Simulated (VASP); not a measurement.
Be2Sn: single point with PBE

The system is Be2Sn.

```xyz
3
Lattice="0.0000 2.9016 2.9016 2.9016 0.0000 2.9016 2.9016 2.9016 0.0000" Properties=species:S:1:pos:R:3 pbc="T T T"
Sn    0.0000    0.0000    0.0000
Be    1.4508    1.4508    1.4508
Be    4.3523    4.3523    4.3523
```

```json
{
 "Program": "VASP 6.6.1",
 "Task": "single point",
 "Functional": "PBE",
 "Potentials or basis": "VASP PAW PBE potentials, release 64 (Sn_d, Be)",
 "Cutoff": "600 eV",
 "k mesh": "6 × 6 × 6",
 "Occupations": "fermi-dirac, width 0.02 eV",
 "Spin": "no spin polarisation"
}
```

```yaml
Pressure: 0.3 GPa
Band_gap_on_the_k_mesh: zero (bands 9 and 10 overlap by 1.26 eV)
```

Levels at points of the mesh, in eV from the Fermi level:
| k point | band 5 | band 6 | band 7 | band 8 | band 9 | band 10 | band 11 | band 12 | band 13 | band 14 |
| --- | --- | --- | --- | --- | --- | --- | --- | --- | --- | --- |
| (0.00, 0.00, 0.00) | -21.28 | -11.01 | 1.00 | 1.00 | 1.00 | 1.24 | 1.24 | 1.24 | 3.91 | 5.07 |
| (0.50, 0.00, 0.00) | -21.28 | -8.91 | -6.46 | -1.01 | -1.01 | 1.72 | 1.72 | 2.01 | 4.27 | 8.72 |
| (0.00, 0.50, 0.00) | -21.28 | -8.91 | -6.46 | -1.01 | -1.01 | 1.72 | 1.72 | 2.01 | 4.27 | 8.72 |
| (0.00, 0.00, 0.50) | -21.28 | -8.91 | -6.46 | -1.01 | -1.01 | 1.72 | 1.72 | 2.01 | 4.27 | 8.72 |
| (0.50, 0.50, 0.50) | -21.28 | -8.91 | -6.46 | -1.01 | -1.01 | 1.72 | 1.72 | 2.01 | 4.27 | 8.72 |
| (0.50, 0.50, 0.00) | -21.27 | -8.03 | -5.89 | -3.27 | -3.27 | -0.26 | 0.89 | 6.93 | 6.93 | 7.96 |
| (0.00, 0.50, 0.50) | -21.27 | -8.03 | -5.89 | -3.27 | -3.27 | -0.26 | 0.89 | 6.93 | 6.93 | 7.96 |
| (0.50, 0.00, 0.50) | -21.27 | -8.03 | -5.89 | -3.27 | -3.27 | -0.26 | 0.89 | 6.93 | 6.93 | 7.96 |

It took 76 s on 1 thread of Intel Xeon 8481C, on a shared host, peak memory 0.27 GiB.

Caveat: the structure was generated, so it needn't be the stable form of Be2Sn; spin-orbit coupling is left out, which moves the levels of the heavy elements.
